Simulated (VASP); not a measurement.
## CoO: single point with PBEsol+U

CoO:

```
Co O
1.0
     0.00000    2.34364    2.34364
     2.34364    0.00000    2.34364
     2.34364    2.34364    0.00000
Co O
1 1
Direct
  0.00000 0.00000 0.00000
  0.25000 0.25000 0.25000
```

| Quantity | Value |
| --- | --- |
| Program | VASP 6.6.1 |
| Task | single point |
| Functional | PBEsol |
| Potentials or basis | VASP PAW PBE potentials, release 64 (Co, O) |
| Cutoff | 600 eV |
| k mesh | 7 × 7 × 7 |
| Occupations | gaussian, width 0.05 eV |
| Spin | collinear spin, ferromagnetic start |
| Starting moments | [2.5, 0.19] μB |
| Hubbard terms | Co d U = 4.0 eV, J = 0.9 eV |
| Dipole correction | no |
| LDAUTYPE | 1 |
| Hund's J | 0.9 |
| Further INCAR settings | ALGO = Normal; EDIFF = 1e-06; NBANDS = 18 |

```yaml
Pressure: -10.9 GPa
Band_gap_on_the_k_mesh: 0.53 eV
Net_moment: 3.00 μB per cell
Site_moments: Co +2.71; O +0.17 μB
Valence_electrons_inside_the_program's_atomic_spheres: Co 7.81; O 4.96
```

Levels at points of the mesh, in eV from the valence-band top:
Spin up:
```tsv
k point	band 6	band 7	band 8	band 9	band 10	band 11	band 12	band 13
(0.00, 0.00, 0.00)	-2.53	0.00	0.00	0.00	0.53	13.76	13.76	13.76
```
Spin down:
| k point | band 2 | band 3 | band 4 | band 5 | band 6 | band 7 | band 8 | band 9 | band 10 | band 11 |
| --- | --- | --- | --- | --- | --- | --- | --- | --- | --- | --- |
| (0.00, 0.00, 0.00) | -2.94 | -2.94 | -2.94 | -1.63 | -1.62 | 1.23 | 4.23 | 4.23 | 4.23 | 14.37 |

Eigenvalues of the final occupation matrices:
| site | spin | trace | eigenvalues |
| --- | --- | --- | --- |
| site 1 d | 1 | 4.89 | 0.96 0.96 0.99 0.99 0.99 |
| site 1 d | 2 | 2.24 | 0.11 0.11 0.11 0.96 0.96 |

Run time: 32 s on 1 thread of Intel Xeon 8481C, with other jobs on the host, peak memory 0.18 GiB.

Caveat: the cell stands under tension; the PAW data sets were made with another functional, which shifts forces and pressure a little; a cell with one magnetic atom can't hold antiferromagnetic order, which such compounds often take. The state reached can hang on the start; a lower one may exist.
